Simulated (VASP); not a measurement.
A run of VASP 6.6.1:

INCAR

```
SYSTEM = MgS
PREC     = Accurate       ! precision mode
ENCUT    = 600            ! plane-wave cutoff, eV
EDIFF    = 1E-6           ! SCF threshold, eV
ISMEAR   = 0              ! smearing method
SIGMA    = 0.1            ! smearing width, eV
LREAL    = .FALSE.        ! projectors in reciprocal space
LASPH    = .TRUE.         ! aspherical terms in the spheres
NELM     = 120            ! most SCF steps
ALGO     = Normal         ! electronic algorithm
ISIF     = 2              ! what is computed and relaxed
LWAVE    = .FALSE.        ! write WAVECAR
LCHARG   = .FALSE.        ! write CHGCAR
GGA      = PS             ! functional
NBANDS   = 16             ! bands
GGA_COMPAT= .FALSE.
```

File KPOINTS:

```
regular mesh
0
G
  4 4 6
  0 0 0
```

Contents of POSCAR:

```
MgS
1.0
    4.1570170645      0.0000000000      0.0000000000
    0.0000000000      5.8789099698      0.0000000000
    0.0000000000      0.0000000000      3.8721196240
Mg S
2 2
Direct
    0.0000000000      0.0000000000      0.0000000000
    0.5000000000      0.5000000000      0.4999970000
    0.5000000000      0.2500000000      0.0000000000
    0.0000000000      0.7500000000      0.4999970000
```

Potentials or basis: VASP PAW PBE potentials, release 64 (Mg, S).

Launch:

```sh
$ cat potpaw_PBE.64/Mg/POTCAR potpaw_PBE.64/S/POTCAR > POTCAR
$ mpirun -np 1 vasp_std > vasp.out
```

Hardware: 1 thread of Intel Xeon 8481C, on a shared host.

Task: Estimate the wall time of this run.

Result: Wall time 48 s on 1 thread of Intel Xeon 8481C, on a shared host, peak memory 0.25 GiB. Counts: scf iterations 13, k points 36.
